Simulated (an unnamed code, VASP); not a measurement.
# One calculation of KCl, two programs

INCAR

```
PREC     = Accurate       # precision mode
ENCUT    = 500            # plane-wave cutoff, eV
EDIFF    = 1E-6           # SCF threshold, eV
ISMEAR   = 0              # smearing method
SIGMA    = 0.01           # smearing width, eV
LREAL    = F              # projectors in reciprocal space
LASPH    = T              # aspherical terms in the spheres
NELM     = 120            # most SCF steps
ALGO     = Normal         # electronic algorithm
ISIF     = 2              # what is computed and relaxed
LWAVE    = F              # write WAVECAR
LCHARG   = F              # write CHGCAR
GGA      = PE             # functional
NBANDS   = 15             # bands
GGA_COMPAT= F
```

KPOINTS

```
regular mesh
0
Gamma
  5 5 5
```

The input POSCAR:

```
KCl
1.0
    0.0000000000      3.1464700000      3.1464700000
    3.1464700000      0.0000000000      3.1464700000
    3.1464700000      3.1464700000      0.0000000000
K Cl
1 1
Direct
    0.0000000000      0.0000000000      0.0000000000
    0.5000000000      0.5000000000      0.5000000000
```

Input for the unnamed code:

```yaml
crystal:
  lattice:
    - [0.0, 3.14647, 3.14647]
    - [3.14647, 0.0, 3.14647]
    - [3.14647, 3.14647, 0.0]
  atoms:
    - { symbol: K, position: [0.0, 0.0, 0.0] }
    - { symbol: Cl, position: [0.5, 0.5, 0.5] }
kpoints:
  mp_grid:
    grid: [5, 5, 5]
  band_path:
    path:
      - [0.0, 0.0, 0.0]
      - [0.0, -0.015023287613710678, -0.015023287613710678]
      - [0.0, 0.015023287613710678, 0.015023287613710678]
      - [-0.015023287613710678, 0.0, -0.015023287613710678]
      - [0.015023287613710678, 0.0, 0.015023287613710678]
      - [-0.015023287613710678, -0.015023287613710678, 0.0]
      - [0.015023287613710678, 0.015023287613710678, 0.0]
      - [0.015023287613710678, 0.015023287613710678, 0.030046575227421355]
      - [-0.015023287613710678, 0.015023287613710678, 0.0]
      - [0.015023287613710678, -0.015023287613710678, 0.0]
      - [-0.015023287613710678, -0.015023287613710678, -0.030046575227421355]
      - [0.015023287613710678, 0.030046575227421355, 0.015023287613710678]
      - [-0.015023287613710678, 0.0, 0.015023287613710678]
      - [0.015023287613710678, 0.0, -0.015023287613710678]
      - [-0.015023287613710678, -0.030046575227421355, -0.015023287613710678]
      - [0.030046575227421355, 0.015023287613710678, 0.015023287613710678]
      - [0.0, -0.015023287613710678, 0.015023287613710678]
      - [0.0, 0.015023287613710678, -0.015023287613710678]
      - [-0.030046575227421355, -0.015023287613710678, -0.015023287613710678]
    npoints: 1
hamiltonian:
  xc: pbe
scf:
  convergence:
    dr2_threshold: 1.0e-07
  occupations:
    method: fixed
```

Alike in both runs: task single point; functional PBE; k mesh 5 × 5 × 5; no spin polarisation.

```csv
,VASP,unnamed code
version,VASP 6.6.1,unnamed code
potentials or method,"VASP PAW PBE potentials, release 64 (K_sv, Cl), cutoff 500 eV","plane waves, PAW"
occupations,"gaussian, width 0.01 eV",fixed
valence electrons in the cell,16,16
```

```tsv
	VASP	unnamed code	unnamed code less VASP
gap on the k mesh at the Fermi level (eV)	5.19	5.19	+0.002
```
